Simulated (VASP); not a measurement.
VCo:

```
CELL_PARAMETERS angstrom
2.89043 0.00000 0.00000
0.00000 2.89043 0.00000
0.00000 0.00000 2.89043
ATOMIC_POSITIONS crystal
V 0.00000 0.00000 0.00000
Co 0.50000 0.50000 0.50000
```

Base run:

| Item | Value |
| --- | --- |
| Program | VASP 6.6.1 |
| Functional | BLYP |
| Potentials or basis | VASP PAW PBE potentials, release 64 (V_sv, Co) |
| Cutoff | 600 eV |
| k mesh | 10 × 10 × 10 |
| Occupations | fermi-dirac, width 0.1 eV |
| Spin | collinear spin, ferromagnetic start |
| Starting moments | [2.0, 3.2] μB |

Its results: pressure 8.8 GPa; net moment 1.85 μB per cell; site moments V +0.67; Co +1.15 μB.

The run is repeated on the same cell with these changes: functional from BLYP to LDA; potentials or basis from VASP PAW PBE potentials, release 64 (V_sv, Co) to VASP PAW LDA potentials, release 64 (V_sv, Co). What comes out?

Pressure -15.2 GPa; net moment 1.45 μB per cell; site moments V +0.50; Co +0.91 μB.

Caveats: the cell stands under pressure (at least some runs); the PAW data sets were made with another functional, which shifts forces and pressure a little (at least some runs); the cell stands under tension (at least some runs).

Wall-clock times with 2 atoms in the input: LDA single point, 39 s; BLYP single point, 51 s. They ran on one MPI rank of Intel Xeon Platinum 8259CL (Skylake/Cascade Lake). Launch command: `mpirun -np 1 vasp_std > vasp.out`. This isn't a like-for-like benchmark. The hosts were shared with other jobs.
